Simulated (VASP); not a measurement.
# K in VASP: a series of runs

The runs below take K through single point, with PBEsol.

All numbers are computed with VASP 6.6.1; they aren't measurements. Logs are shortened: lines on timing, memory, paths and dates and some standing lists are left out, and cuts for length are marked.

## 1. The cell of the first run

Symmetry: Pm-3m, No. 221, cubic system. Conventional cell: a = 4.452 Å, b = 4.452 Å, c = 4.452 Å, α = 90.00°, β = 90.00°, γ = 90.00°. Within 5.8 Å of K (site symmetry m-3m) lie 6 K at 4.45 Å.

## 2. Single point, PBEsol (strained)

Input file INCAR:

```
SYSTEM = K
PREC     = Accurate       ! precision mode
ENCUT    = 520            ! plane-wave cutoff, eV
EDIFF    = 1E-7           ! SCF threshold, eV
ISMEAR   = 0              ! smearing method
SIGMA    = 0.1            ! smearing width, eV
LREAL    = .FALSE.        ! projectors in reciprocal space
LASPH    = .TRUE.         ! aspherical terms in the spheres
NELM     = 80             ! most SCF steps
ALGO     = Normal         ! electronic algorithm
ISIF     = 2              ! what is computed and relaxed
LWAVE    = .FALSE.        ! write WAVECAR
LCHARG   = .FALSE.        ! write CHGCAR
GGA      = PS             ! functional
NBANDS   = 10             ! bands
```

Input file KPOINTS:

```
regular mesh
0
G
  10 10 10
  0 0 0
```

Input file POSCAR:

```
K
1.0
    4.4520374272      0.0000000000      0.0000000000
    0.0000000000      4.4520374272      0.0000000000
    0.0000000000      0.0000000000      4.4520374272
K
1
Direct
    0.0000000000      0.0000000000      0.0000000000
```

Potentials or basis: VASP PAW PBE potentials, release 64 (K_sv).

Started as:

```sh
$ cat potpaw_PBE.64/K_sv/POTCAR > POTCAR
$ mpirun -np 1 vasp_std > vasp.out
```

OUTCAR:

```text
SYSTEM = K
   PREC = Accurate
   ENCUT = 520
   EDIFF = 1E-7
   ISMEAR = 0
   LREAL = .FALSE.
   LASPH = .TRUE.
   NELM = 80
   ISIF = 2
   GGA = PS

 ion  position               nearest neighbor table
   1  0.000  0.000  0.000-

  LATTYP: Found a simple cubic cell.
 ALAT       =     4.4520374272

  Lattice vectors:

 A1 = (   4.4520374272,   0.0000000000,   0.0000000000)
 A2 = (   0.0000000000,   4.4520374272,   0.0000000000)
 A3 = (   0.0000000000,   0.0000000000,   4.4520374272)

Analysis of symmetry for initial positions (statically):
=====================================================================
 Subroutine PRICEL returns:
 Original cell was already a primitive cell.

 Routine SETGRP: Setting up the symmetry group for a
 simple cubic supercell.

 Subroutine GETGRP returns: Found 48 space group operations
 (whereof 48 operations were pure point group operations)
 out of a pool of 48 trial point group operations.

The static configuration has the point symmetry O_h .

Analysis of symmetry for dynamics (positions and initial velocities):
=====================================================================
 Subroutine PRICEL returns:
 Original cell was already a primitive cell.

 Routine SETGRP: Setting up the symmetry group for a
 simple cubic supercell.

 Subroutine GETGRP returns: Found 48 space group operations
 (whereof 48 operations were pure point group operations)
 out of a pool of 48 trial point group operations.

The dynamic configuration has the point symmetry O_h .

 Subroutine INISYM returns: Found 48 space group operations
 (whereof 48 operations are pure point group operations),
 and found     1 'primitive' translations

----------------------------------------------------------------------------------------

                                     Primitive cell

  volume of cell :      88.2422

  direct lattice vectors                    reciprocal lattice vectors
     4.452037427  0.000000000  0.000000000     0.224616261  0.000000000  0.000000000
     0.000000000  4.452037427  0.000000000     0.000000000  0.224616261  0.000000000
     0.000000000  0.000000000  4.452037427     0.000000000  0.000000000  0.224616261

  length of vectors
     4.452037427  4.452037427  4.452037427     0.224616261  0.224616261  0.224616261

  position of ions in fractional coordinates (direct lattice)
     0.000000000  0.000000000  0.000000000

  ion indices of the primitive-cell ions
   primitive index   ion index
                 1           1

----------------------------------------------------------------------------------------

 KPOINTS: regular mesh

Automatic generation of k-mesh.
 Grid dimensions read from file:
 generate k-points for:   10   10   10

 Generating k-lattice:

  Cartesian coordinates                     Fractional coordinates (reciprocal lattice)
     0.022461626  0.000000000  0.000000000     0.100000000  0.000000000  0.000000000
     0.000000000  0.022461626  0.000000000     0.000000000  0.100000000  0.000000000
     0.000000000  0.000000000  0.022461626     0.000000000  0.000000000  0.100000000

  Length of vectors
     0.022461626  0.022461626  0.022461626

  Shift w.r.t. Gamma in fractional coordinates (k-lattice)
     0.000000000  0.000000000  0.000000000

 Subroutine IBZKPT returns following result:
 ===========================================

 Found     56 irreducible k-points:

 Following reciprocal coordinates:
            Coordinates               Weight
  0.000000  0.000000  0.000000      1.000000
  0.100000  0.000000  0.000000      6.000000
  0.200000  0.000000  0.000000      6.000000
  0.300000  0.000000  0.000000      6.000000
  0.400000  0.000000  0.000000      6.000000
  0.500000  0.000000  0.000000      3.000000
[... 16 lines left out ...]
  0.200000  0.100000  0.100000     24.000000
  0.300000  0.100000  0.100000     24.000000
 [... further k-points ...]
   k-points           NKPTS =     56   k-points in BZ     NKDIM =     56   number of bands    NBANDS=     10
   number of dos      NEDOS =    301   number of ions     NIONS =      1
   total plane-waves  NPLWV =  46656
   dimension x,y,z NGX =    36 NGY =   36 NGZ =   36
   dimension x,y,z NGXF=    72 NGYF=   72 NGZF=   72
   ions per type =               1
   NGX,Y,Z   is equivalent  to a cutoff of  13.44, 13.44, 13.44 a.u.
   NGXF,Y,Z  is equivalent  to a cutoff of  26.89, 26.89, 26.89 a.u.
 SYSTEM =  K
   PREC   = accura    normal or accurate (medium, high low for compatibility)
   ISTART =      0    job   : 0-new  1-cont  2-samecut
   ICHARG =      2    charge: 1-file 2-atom 10-const
   ISPIN  =      1    spin polarized calculation?
   LNONCOLLINEAR =      F non collinear calculations
   LSORBIT =      F    spin-orbit coupling
   LASPH  =      T    aspherical Exc in radial PAW
   ENCUT  =  520.0 eV  38.22 Ry    6.18 a.u.   8.28  8.28  8.28*2*pi/ulx,y,z
   NELM   =     80;   NELMIN=  2; NELMDL= -5     # of ELM steps
   EDIFF  = 0.1E-06   stopping-criterion for ELM
   LREAL  =      F    real-space projection
   EDIFFG = 0.1E-05   stopping-criterion for IOM
   NSW    =      0    number of steps for IOM
   IBRION =     -1    ionic relax: 0-MD 1-quasi-New 2-CG
   NFREE  =      0    steps in history (QN), initial steepest desc. (CG)
   ISIF   =      2    stress and relaxation
   ISYM   =      2    0-nonsym 1-usesym 2-fastsym
   POTIM  = 0.5000    time-step for ionic-motion
   TEBEG  =    0.0;   TEEND  =   0.0 temperature during run
   PSTRESS=    0.0 pullay stress
   NELECT =       9.0000    total number of electrons
   NUPDOWN=      -1.0000    fix difference up-down
   EMIN   =  10.00;   EMAX   =-10.00  energy-range for DOS
   EFERMI =   0.00;   METHOD = LEGACY
   ISMEAR =     0;   SIGMA  =   0.10  broadening in eV -4-tet -1-fermi 0-gaus
   EFERMI_NEDOS =   21; number of points for ismear=-14 and -15
   IALGO  =     38    algorithm
   IMIX   =      4    mixing-type and parameters
     AMIX     =   0.40;   BMIX     =  1.00
     AMIX_MAG =   1.60;   BMIX_MAG =  1.00
  volume/ion in A,a.u.               =      88.24       595.49
  Fermi-wavevector in a.u.,A,eV,Ry     =   0.764886  1.445425  7.960102  0.585051
  Thomas-Fermi vector in A             =   1.864886
   LORBIT       =      0    0 simple, 1 ext, 2 COOP (PROOUT), +10 PAW based schemes
   GGA     = PS    functional components
   LHFCALC =     F    Hartree Fock is set to
   AEXX    =    0.0000 exact exchange contribution
   IVDW    =     0    specifies the selected vdW correction
   LEPSILON=     F    determine dielectric tensor
   LRPA    =     F    only Hartree local field effects (RPA)
 non-spin polarized calculation
 Gauss-broadening in eV      SIGMA  =   0.10
  energy-cutoff  :      520.00
  volume of cell :       88.24
 maximum number of plane-waves:      2408
 NGX is ok and might be reduce to    36
   NGX = 17   NGY = 17   NGZ = 17

 number of electron       8.9999999 magnetization

 Free energy of the ion-electron system (eV)
  ---------------------------------------------------
  ext. energy  EPLUGINS =         0.00000000
  ---------------------------------------------------
  free energy    TOTEN  =        -1.01381796 eV

  energy without entropy =       -1.00935796  energy(sigma->0) =       -1.01158796

 E-fermi :  -0.4651     XC(G=0):  -5.2561

 val. band max:       -0.4731509290   @ k =   0.5000   0.1000   0.0000
 cond. band min:      -0.4343714359   @ k =   0.4000   0.3000   0.0000
 fundamental gap:      0.0387794931
 Fermi energy:        -0.4650982381

 k-point     1 :       0.0000    0.0000    0.0000
  band No.  band energies     occupation
      1     -32.7503      2.00000
      2     -16.2593      2.00000
      3     -16.2593      2.00000
      4     -16.2593      2.00000
      5      -2.4184      2.00000
      6       2.3677      0.00000
      7       2.3677      0.00000
      8       5.4139      0.00000
      9       5.4140      0.00000
     10       5.4239      0.00000

 k-point     2 :       0.1000    0.0000    0.0000
  band No.  band energies     occupation
      1     -32.7500      2.00000
      2     -16.2651      2.00000
      3     -16.2588      2.00000
      4     -16.2588      2.00000
      5      -2.3328      2.00000
      6       2.2528      0.00000
      7       2.4117      0.00000
      8       4.9770      0.00000
      9       4.9770      0.00000
     10       5.0929      0.00000

 k-point     3 :       0.2000    0.0000    0.0000
  band No.  band energies     occupation
      1     -32.7494      2.00000
      2     -16.2804      2.00000
      3     -16.2575      2.00000
      4     -16.2575      2.00000
      5      -2.0800      2.00000
      6       1.8331      0.00000
      7       2.5350      0.00000
      8       4.5858      0.00000
      9       4.5858      0.00000
     10       4.8564      0.00000

 k-point     4 :       0.3000    0.0000    0.0000
  band No.  band energies     occupation
      1     -32.7485      2.00000
      2     -16.2991      2.00000
      3     -16.2559      2.00000
      4     -16.2559      2.00000
      5      -1.6707      2.00000
      6       1.1327      0.00000
      7       2.7081      0.00000
      8       4.2855      0.00000
      9       4.2855      0.00000
     10       5.0719      0.00000
[... 222 lines left out ...]
 k-point    22 :       0.1000    0.1000    0.1000
  band No.  band energies     occupation
      1     -32.7495      2.00000
      2     -16.2645      2.00000
      3     -16.2639      2.00000
      4     -16.2639      2.00000
      5      -2.1629      2.00000
      6       2.2913      0.00000
      7       2.2913      0.00000
      8       4.1813      0.00000
      9       4.9213      0.00000
     10       4.9213      0.00000

 k-point    23 :       0.2000    0.1000    0.1000
  band No.  band energies     occupation
      1     -32.7489      2.00000
      2     -16.2793      2.00000
      3     -16.2630      2.00000
      4     -16.2626      2.00000
      5      -1.9124      2.00000
      6       1.9377      0.00000
      7       2.4214      0.00000
      8       3.8852      0.00000
      9       4.4728      0.00000
     10       5.0107      0.00000

 k-point    24 :       0.3000    0.1000    0.1000
  band No.  band energies     occupation
      1     -32.7480      2.00000
      2     -16.2979      2.00000
      3     -16.2614      2.00000
      4     -16.2610      2.00000
      5      -1.5068      2.00000
      6       1.2592      0.00000
      7       2.6177      0.00000
      8       3.8793      0.00000
      9       4.0829      0.00000
     10       5.0977      0.00000

 [... further k-points ...]
[... 5 lines left out ...]
  --------------------------------------------------------------------------------------
  -------------------------------------------------------------------------------------
  Total       -0.1872852     -0.1872852     -0.1872852      0.0000000      0.0000000      0.0000000
  in kB       -3.4004592     -3.4004592     -3.4004592      0.0000000      0.0000000      0.0000000
  external PRESSURE =      -3.4004592 kB  Pullay stress =       0.0000000 kB

 VOLUME and BASIS-vectors are now :
 -----------------------------------------------------------------------------
  energy-cutoff  :      520.00
  volume of cell :       88.24
      direct lattice vectors                 reciprocal lattice vectors
     4.452037427  0.000000000  0.000000000     0.224616261  0.000000000  0.000000000
     0.000000000  4.452037427  0.000000000     0.000000000  0.224616261  0.000000000
     0.000000000  0.000000000  4.452037427     0.000000000  0.000000000  0.224616261

 POSITION                                       TOTAL-FORCE (eV/Angst)
 -----------------------------------------------------------------------------------
      0.00000      0.00000      0.00000         0.000000      0.000000      0.000000
 -----------------------------------------------------------------------------------
    total drift:                               -0.000000     -0.000000     -0.000000

  FREE ENERGIE OF THE ION-ELECTRON SYSTEM (eV)
  ---------------------------------------------------
  free  energy   TOTEN  =        -1.0138179621 eV

  energy  without entropy=       -1.0093579613  energy(sigma->0) =       -1.01158796
```

Run time: 34 s. Hardware: 1 thread of AMD EPYC 7R43 (Zen 3), shared host; peak memory 0.18 GiB.

What came out:

```
Free energy : -1.0138 eV
Pressure    : -0.3 GPa
```

Levels at points of the mesh, in eV from the Fermi level:
```csv
k point,band 1,band 2,band 3,band 4,band 5,band 6,band 7,band 8,band 9
"(0.00, 0.00, 0.00)",-32.29,-15.79,-15.79,-15.79,-1.95,2.83,2.83,5.88,5.88
"(0.50, 0.00, 0.00)",-32.28,-15.85,-15.79,-15.79,-0.10,0.16,3.41,4.50,4.50
"(0.50, 0.50, 0.00)",-32.28,-15.85,-15.85,-15.78,1.19,1.88,1.95,1.95,4.91
"(0.50, 0.50, 0.50)",-32.28,-15.84,-15.84,-15.84,2.27,2.27,2.27,3.88,3.88
```

Caveat: the cell differs from its parent crystal (strained); the PAW data sets were made with another functional, which shifts forces and pressure a little.

## 3. Single point, PBEsol (strained)

Input file INCAR:

```
SYSTEM = K
  ALGO = Fast
  EDIFF = 1E-6
  ENCUT = 520
  GGA = PS
  ISIF = 2
  ISMEAR = 0
  LASPH = .True.
  LCHARG = .False.
  LREAL = .False.
  LWAVE = .False.
  NBANDS = 10
  NELM = 100
  PREC = Accurate
  SIGMA = 0.1
```

Input file KPOINTS:

```
k-points
0
Gamma
  10 10 10
  0 0 0
```

Input file POSCAR:

```
K
1.0
    4.1656518275      0.0043104395     -0.0043104395
    0.0043104395      4.2303084199     -0.0266816204
   -0.0043104395     -0.0266816204      4.2303084199
K
1
Direct
    0.0000000000      0.0000000000      0.0000000000
```

Potentials or basis: VASP PAW PBE potentials, release 64 (K_sv).

Started as:

```sh
$ cat potpaw_PBE.64/K_sv/POTCAR > POTCAR
$ mpirun -np 1 vasp_std > vasp.out
```

Wall time 1.7 min (1 thread of AMD EPYC 7R43 (Zen 3), shared host); peak memory 0.28 GiB.

It converged, with:

- Free energy: -1.0275 eV
- Pressure: 0.0 GPa

Stress tensor (GPa, compression positive):
```
 0.14  0.00  0.00
 0.00  0.00 -0.02
 0.00 -0.02  0.00
```

Levels at points of the mesh, in eV from the Fermi level:
```
           k point  band 1  band 2  band 3  band 4  band 5  band 6  band 7  band 8
(0.00, 0.00, 0.00)  -32.22  -15.71  -15.71  -15.71   -2.19    2.83    2.87    6.25
(0.50, 0.00, 0.00)  -32.21  -15.83  -15.70  -15.70   -0.02    0.18    3.50    4.63
(0.00, 0.50, 0.00)  -32.21  -15.82  -15.70  -15.70   -0.10    0.12    3.47    4.67
(0.50, 0.50, 0.00)  -32.21  -15.81  -15.80  -15.69    1.06    2.15    2.23    2.26
(0.00, 0.50, 0.50)  -32.21  -15.80  -15.80  -15.69    1.05    2.07    2.12    2.23
(0.50, 0.50, 0.50)  -32.20  -15.80  -15.79  -15.79    2.19    2.26    2.29    4.31
```

Caveat: the cell differs from its parent crystal (strained); the PAW data sets were made with another functional, which shifts forces and pressure a little.

(Part 1 of 2 ends here.)
